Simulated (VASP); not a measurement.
Ti3Ag, 4 atoms in the cell. The typed cell holds 4 atoms: a = 4.079 Å, b = 4.079 Å, c = 4.077 Å, α = 90.00°, β = 90.00°, γ = 90.00°. 

```yaml
Program: VASP 6.6.1
Task: single point
Functional: r2SCAN
Potentials_or_basis: VASP PAW PBE potentials, release 64 (Ti_sv, Ag)
Cutoff: 550 eV
k_mesh: 10 × 10 × 10
Occupations: methfessel-paxton, width 0.05 eV
Spin: no spin polarisation
Dipole_correction: no
Further_INCAR_settings: ALGO = Normal; EDIFF = 1e-06; NBANDS = 32
```

Potentials or basis: VASP PAW PBE potentials, release 64 (Ti_sv, Ag).

Command:

```bash
$ cat potpaw_PBE.64/Ti_sv/POTCAR potpaw_PBE.64/Ag/POTCAR > POTCAR
$ cp INCAR.step1 INCAR
$ mpirun -np 1 vasp_std > vasp.out
$ cp INCAR.step2 INCAR
$ mpirun -np 1 vasp_std > vasp.out
```

Hardware: 1 thread of Oxide Virtual Turin-like Processor, with other jobs on the host.

Question: Estimate the wall time of this run.

Answer: Wall time 18 min on 1 thread of Oxide Virtual Turin-like Processor, on a shared host, peak memory 0.33 GiB. Counts: k points 126.
